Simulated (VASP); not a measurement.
# Nd2H3 (Cmc2_1) in VASP: relaxation of cell and atoms with PBE

Aim: the relaxation of cell and atoms of Nd2H3 with PBE.

Program: VASP 6.6.1. These are calculated values, not measurements. Logs are shortened: lines on timing, memory, paths and dates and some standing lists are left out, and cuts for length are marked.

**1. The cell of the first run**

Symmetry: Cmc2_1, No. 36, orthorhombic system. The conventional cell has a = 4.674 Å, b = 5.859 Å, c = 11.797 Å, α = 90.00°, β = 90.00°, γ = 90.00°. Within 3.1 Å of Nd (site symmetry m) lie 7 H at 2.32 to 2.53 Å. Within 3.1 Å of Nd (site symmetry m) lie 5 H at 2.32 to 2.40 Å. H (site symmetry m) has 4 Nd at 2.32 to 2.53 Å and 4 H at 2.60 to 3.18 Å within 3.2 Å. Within 3.0 Å of H (site symmetry 1) lie 5 H at 2.28 to 2.93 Å and 4 Nd at 2.32 to 2.41 Å.

The cell was generated, and may not be a known phase.

**2. Relaxation of cell and atoms, PBE**

File INCAR:

```
PREC = Accurate ; ENCUT = 500
EDIFF = 1E-7 ; ISMEAR = 0
SIGMA = 0.1 ; LREAL = False
LASPH = True ; NELM = 200
ALGO = Normal ; ISIF = 3
LWAVE = False ; LCHARG = False
GGA = PE ; IBRION = 2
NSW = 100 ; EDIFFG = -0.01
GGA_COMPAT = False ; NELMIN = 4
LMAXMIX = 6
```

File KPOINTS:

```
regular mesh
0
Gamma
  8 8 4
```

File POSCAR:

```
Nd2H3
1.0
    2.3369526827     -2.9296720740      0.0000000000
    2.3369526827      2.9296720740      0.0000000000
    0.0000000000      0.0000000000     11.7971951898
Nd H
4 6
Direct
    0.4610519792      0.5389480208      0.0416106200
    0.5389480208      0.4610519792      0.5416106200
    0.9756717190      0.0243282810      0.2883725554
    0.0243282810      0.9756717190      0.7883725554
    0.0799383921      0.9200616079      0.9829303542
    0.9200616079      0.0799383921      0.4829303542
    0.4844455018      0.0286129345      0.1637932652
    0.5155544982      0.9713870655      0.6637932652
    0.9713870655      0.5155544982      0.1637932652
    0.0286129345      0.4844455018      0.6637932652
```

Potentials or basis: VASP PAW PBE potentials, release 64 (Nd_3, H), 4f in core.

Launch:

```
cat potpaw_PBE.64/Nd_3/POTCAR potpaw_PBE.64/H/POTCAR > POTCAR
mpirun -np 1 vasp_std > vasp.out
```

OUTCAR:

```text
PREC = Accurate
   ENCUT = 500
   EDIFF = 1E-7
   ISMEAR = 0
   LREAL = False
   LASPH = True
   NELM = 200
   ISIF = 3
   GGA = PE
   IBRION = 2
   NSW = 100
   EDIFFG = -0.01
   NELMIN = 4

 ion  position               nearest neighbor table
   1  0.461  0.539  0.042-   7 2.32   9 2.32   5 2.34   3 3.73   3 3.73   4 3.81   4 3.81
   2  0.539  0.461  0.542-   8 2.32  10 2.32   6 2.34   4 3.73   4 3.73   3 3.81   3 3.81
   3  0.976  0.024  0.288-   6 2.32   1 3.73   1 3.73   2 3.81   2 3.81
   4  0.024  0.976  0.788-   5 2.32   2 3.73   2 3.73   1 3.81   1 3.81
   5  0.080  0.920  0.983-   4 2.32   1 2.34
   6  0.920  0.080  0.483-   3 2.32   2 2.34
   7  0.484  0.029  0.164-   1 2.32
   8  0.516  0.971  0.664-   2 2.32
   9  0.971  0.516  0.164-   1 2.32
  10  0.029  0.484  0.664-   2 2.32

  LATTYP: Found a base centered orthorhombic cell.
 ALAT       =     4.6739053654
 B/A-ratio  =     1.2536291794
 C/A-ratio  =     2.5240552103

  Lattice vectors:

 A1 = (   2.3369526827,  -2.9296720740,   0.0000000000)
 A2 = (   2.3369526827,   2.9296720740,   0.0000000000)
 A3 = (   0.0000000000,   0.0000000000,  11.7971951898)

Analysis of symmetry for initial positions (statically):
=====================================================================
 Subroutine PRICEL returns:
 Original cell was already a primitive cell.

 Routine SETGRP: Setting up the symmetry group for a
 base centered orthorhombic supercell.

 Subroutine GETGRP returns: Found  4 space group operations
 (whereof  2 operations were pure point group operations)
 out of a pool of  8 trial point group operations.

The static configuration has the point symmetry C_1h.
 The point group associated with its full space group is C_2v.

Analysis of symmetry for dynamics (positions and initial velocities):
=====================================================================
 Subroutine PRICEL returns:
 Original cell was already a primitive cell.

 Routine SETGRP: Setting up the symmetry group for a
 base centered orthorhombic supercell.

 Subroutine GETGRP returns: Found  4 space group operations
 (whereof  2 operations were pure point group operations)
 out of a pool of  8 trial point group operations.

The dynamic configuration has the point symmetry C_1h.
 The point group associated with its full space group is C_2v.

 Subroutine INISYM returns: Found  4 space group operations
 (whereof  2 operations are pure point group operations),
 and found     1 'primitive' translations

----------------------------------------------------------------------------------------

                                     Primitive cell

  volume of cell :     161.5391

  direct lattice vectors                    reciprocal lattice vectors
     2.336952683 -2.929672074  0.000000000     0.213953840 -0.170667565  0.000000000
     2.336952683  2.929672074  0.000000000     0.213953840  0.170667565  0.000000000
     0.000000000  0.000000000 11.797195190     0.000000000  0.000000000  0.084765911

  length of vectors
     3.747576057  3.747576057 11.797195190     0.273685337  0.273685337  0.084765911

  position of ions in fractional coordinates (direct lattice)
     0.461051979  0.538948021  0.041610620
     0.538948021  0.461051979  0.541610620
     0.975671719  0.024328281  0.288372555
     0.024328281  0.975671719  0.788372555
     0.079938392  0.920061608  0.982930354
     0.920061608  0.079938392  0.482930354
     0.484445502  0.028612935  0.163793265
     0.515554498  0.971387065  0.663793265
     0.971387065  0.515554498  0.163793265
     0.028612935  0.484445502  0.663793265

  ion indices of the primitive-cell ions
   primitive index   ion index
                 1           1
                 2           2
                 3           3
                 4           4
                 5           5
                 6           6
                 7           7
                 8           8
                 9           9
                10          10

----------------------------------------------------------------------------------------

 KPOINTS: regular mesh

Automatic generation of k-mesh.
 Grid dimensions read from file:
 generate k-points for:    8    8    4

 Generating k-lattice:

  Cartesian coordinates                     Fractional coordinates (reciprocal lattice)
     0.026744230 -0.021333446  0.000000000     0.125000000  0.000000000  0.000000000
     0.026744230  0.021333446  0.000000000     0.000000000  0.125000000  0.000000000
     0.000000000  0.000000000  0.021191478     0.000000000  0.000000000  0.250000000

  Length of vectors
     0.034210667  0.034210667  0.021191478

  Shift w.r.t. Gamma in fractional coordinates (k-lattice)
     0.000000000  0.000000000  0.000000000

 Subroutine IBZKPT returns following result:
 ===========================================

 Found     63 irreducible k-points:

 Following reciprocal coordinates:
            Coordinates               Weight
  0.000000  0.000000  0.000000      1.000000
  0.125000  0.000000  0.000000      4.000000
  0.250000  0.000000  0.000000      4.000000
  0.375000  0.000000  0.000000      4.000000
  0.500000  0.000000  0.000000      2.000000
  0.125000  0.125000  0.000000      2.000000
[... 16 lines left out ...]
  0.125000  0.000000  0.250000      8.000000
  0.250000  0.000000  0.250000      8.000000
 [... further k-points ...]
   k-points           NKPTS =     63   k-points in BZ     NKDIM =     63   number of bands    NBANDS=     31
   number of dos      NEDOS =    301   number of ions     NIONS =     10
   total plane-waves  NPLWV =  70560
   dimension x,y,z NGX =    28 NGY =   28 NGZ =   90
   dimension x,y,z NGXF=    56 NGYF=   56 NGZF=  180
   ions per type =               4   6
   NGX,Y,Z   is equivalent  to a cutoff of  12.42, 12.42, 12.68 a.u.
   NGXF,Y,Z  is equivalent  to a cutoff of  24.84, 24.84, 25.37 a.u.
 SYSTEM =  unknown system
   PREC   = accura    normal or accurate (medium, high low for compatibility)
   ISTART =      0    job   : 0-new  1-cont  2-samecut
   ICHARG =      2    charge: 1-file 2-atom 10-const
   ISPIN  =      1    spin polarized calculation?
   LNONCOLLINEAR =      F non collinear calculations
   LSORBIT =      F    spin-orbit coupling
   LASPH  =      T    aspherical Exc in radial PAW
   ENCUT  =  500.0 eV  36.75 Ry    6.06 a.u.   6.83  6.83 21.51*2*pi/ulx,y,z
   NELM   =    200;   NELMIN=  4; NELMDL= -5     # of ELM steps
   EDIFF  = 0.1E-06   stopping-criterion for ELM
   LREAL  =      F    real-space projection
   EDIFFG = -.1E-01   stopping-criterion for IOM
   NSW    =    100    number of steps for IOM
   IBRION =      2    ionic relax: 0-MD 1-quasi-New 2-CG
   NFREE  =      1    steps in history (QN), initial steepest desc. (CG)
   ISIF   =      3    stress and relaxation
   ISYM   =      2    0-nonsym 1-usesym 2-fastsym
   POTIM  = 0.5000    time-step for ionic-motion
   TEBEG  =    0.0;   TEEND  =   0.0 temperature during run
   PSTRESS=    0.0 pullay stress
   NELECT =      50.0000    total number of electrons
   NUPDOWN=      -1.0000    fix difference up-down
   EMIN   =  10.00;   EMAX   =-10.00  energy-range for DOS
   EFERMI =   0.00;   METHOD = LEGACY
   ISMEAR =     0;   SIGMA  =   0.10  broadening in eV -4-tet -1-fermi 0-gaus
   EFERMI_NEDOS =   21; number of points for ismear=-14 and -15
   IALGO  =     38    algorithm
   IMIX   =      4    mixing-type and parameters
     AMIX     =   0.40;   BMIX     =  1.00
     AMIX_MAG =   1.60;   BMIX_MAG =  1.00
  volume/ion in A,a.u.               =      16.15       109.01
  Fermi-wavevector in a.u.,A,eV,Ry     =   1.107403  2.092688 16.685381  1.226341
  Thomas-Fermi vector in A             =   2.243917
   LORBIT       =      0    0 simple, 1 ext, 2 COOP (PROOUT), +10 PAW based schemes
   GGA     = PE    functional components
   LHFCALC =     F    Hartree Fock is set to
   AEXX    =    0.0000 exact exchange contribution
   IVDW    =     0    specifies the selected vdW correction
   LEPSILON=     F    determine dielectric tensor
   LRPA    =     F    only Hartree local field effects (RPA)
 conjugate gradient relaxation of ions
 non-spin polarized calculation
 Gauss-broadening in eV      SIGMA  =   0.10
  energy-cutoff  :      500.00
  volume of cell :      161.54
 maximum number of plane-waves:      4142
   NGX = 13   NGY = 13   NGZ = 43

--------------------------------------- Ionic step        1  -------------------------------------------

 number of electron      50.0000000 magnetization

 Free energy of the ion-electron system (eV)
  ---------------------------------------------------
  ext. energy  EPLUGINS =         0.00000000
  ---------------------------------------------------
  free energy    TOTEN  =       -43.25261467 eV

  energy without entropy =      -43.20760058  energy(sigma->0) =      -43.23010763

------------------------ aborting loop because EDIFF is reached ----------------------------------------

  FORCE on cell =-STRESS in cart. coord.  units (eV):
  Direction    XX          YY          ZZ          XY          YZ          ZX
  --------------------------------------------------------------------------------------
  -------------------------------------------------------------------------------------
  Total        0.0923756      0.2653493      0.3147403      0.0000000      0.0000000      0.0000000
  in kB        0.9161993      2.6317878      3.1216576      0.0000000      0.0000000      0.0000000
  external PRESSURE =       2.2232149 kB  Pullay stress =       0.0000000 kB
[... 249 lines left out ...]
  energy  without entropy=      -43.2088503451  energy(sigma->0) =      -43.23134528

--------------------------------------- Ionic step        7  -------------------------------------------

 number of electron      50.0000000 magnetization

 Free energy of the ion-electron system (eV)
  ---------------------------------------------------
  ext. energy  EPLUGINS =         0.00000000
  ---------------------------------------------------
  free energy    TOTEN  =       -43.25386639 eV

  energy without entropy =      -43.20891806  energy(sigma->0) =      -43.23139223

 E-fermi :   3.1174     XC(G=0):  -9.6351

 val. band max:        3.1079212628   @ k =   0.0000   0.0000   0.0000
 cond. band min:       3.1231464743   @ k =  -0.3750   0.2500   0.2500
 fundamental gap:      0.0152252116
 Fermi energy:         3.1174175528

 k-point     1 :       0.0000    0.0000    0.0000
  band No.  band energies     occupation
      1     -34.9976      2.00000
      2     -34.9662      2.00000
      3     -34.9452      2.00000
      4     -34.9134      2.00000
      5     -16.5326      2.00000
      6     -16.2282      2.00000
[... 805 lines left out ...]
     30       5.1013      0.00000
     31       5.5157      0.00000

 [... further k-points ...]
[... 5 lines left out ...]
  --------------------------------------------------------------------------------------
  -------------------------------------------------------------------------------------
  Total        0.0003354      0.0064554     -0.0032835      0.0000000      0.0000000      0.0000000
  in kB        0.0033147      0.0638063     -0.0324540      0.0000000      0.0000000      0.0000000
  external PRESSURE =       0.0115556 kB  Pullay stress =       0.0000000 kB
[... 25 lines left out ...]
  FREE ENERGIE OF THE ION-ELECTRON SYSTEM (eV)
  ---------------------------------------------------
  free  energy   TOTEN  =       -43.2538663877 eV

  energy  without entropy=      -43.2089180641  energy(sigma->0) =      -43.23139223

 reached required accuracy - stopping structural energy minimisation
```

Run time: 9.4 min. Hardware: 1 thread of Intel Xeon 6975P-C (Granite Rapids), shared host; peak memory 0.42 GiB.

What came out:

```
Free energy                           : -43.2539 eV
Relaxed volume                        : 16.21 Å³/atom
Relaxed cell                          : a = 3.751 Å, b = 3.751 Å, c = 11.823 Å, α = 90.00°, β = 90.00°, γ = 102.97°
Space group after relaxing (to 0.1 Å) : Cmc2_1 (No. 36)
Energy gained by relaxing             : 0.1 meV/atom
Ionic steps                           : 7
Pressure after relaxing               : 0.0 GPa
Largest force after relaxing          : 0.007 eV/Å
Band gap on the k mesh                : zero (bands 25 and 26 overlap by 0.76 eV)
```

Forces in eV/Å, atoms in the order of the input:
```
Nd   0.000 -0.002 -0.003
Nd   0.000  0.002 -0.003
Nd   0.000 -0.001  0.005
Nd   0.000  0.001  0.005
H    0.000 -0.007  0.001
H    0.000  0.007  0.001
H    0.001 -0.002 -0.002
H   -0.001  0.002 -0.002
H   -0.001 -0.002 -0.002
H    0.001  0.002 -0.002
```

The path:
```
step  energy change (eV)  largest force (eV/Å)  pressure (GPa)  volume (Å³)
   1              0.0000                0.0459            0.22       161.54
   2             -0.0008                0.0320            0.02       162.06
   3             -0.0009                0.0264           -0.08       162.33
   4             -0.0011                0.0141           -0.05       162.24
   5             -0.0012                0.0114            0.00       162.10
   6             -0.0012                0.0107            0.00       162.11
   7             -0.0013                0.0071            0.00       162.10
```

Final structure:
```yaml
crystal:
  lattice:
    - [2.33582, -2.93484, 0.00000]
    - [2.33582, 2.93484, 0.00000]
    - [0.00000, 0.00000, 11.82277]
  atoms:
    - { symbol: Nd, position: [0.46187, 0.53813, 0.04211] }
    - { symbol: Nd, position: [0.53813, 0.46187, 0.54211] }
    - { symbol: Nd, position: [0.97635, 0.02365, 0.28824] }
    - { symbol: Nd, position: [0.02365, 0.97635, 0.78824] }
    - { symbol: H, position: [0.08014, 0.91986, 0.98321] }
    - { symbol: H, position: [0.91986, 0.08014, 0.48321] }
    - { symbol: H, position: [0.48418, 0.02879, 0.16347] }
    - { symbol: H, position: [0.51582, 0.97121, 0.66347] }
    - { symbol: H, position: [0.97121, 0.51582, 0.16347] }
    - { symbol: H, position: [0.02879, 0.48418, 0.66347] }
```

Caveat: spin-orbit coupling is left out, which moves the levels of the heavy elements; the 4f electrons are frozen in the core, so they carry no moment and show no levels.
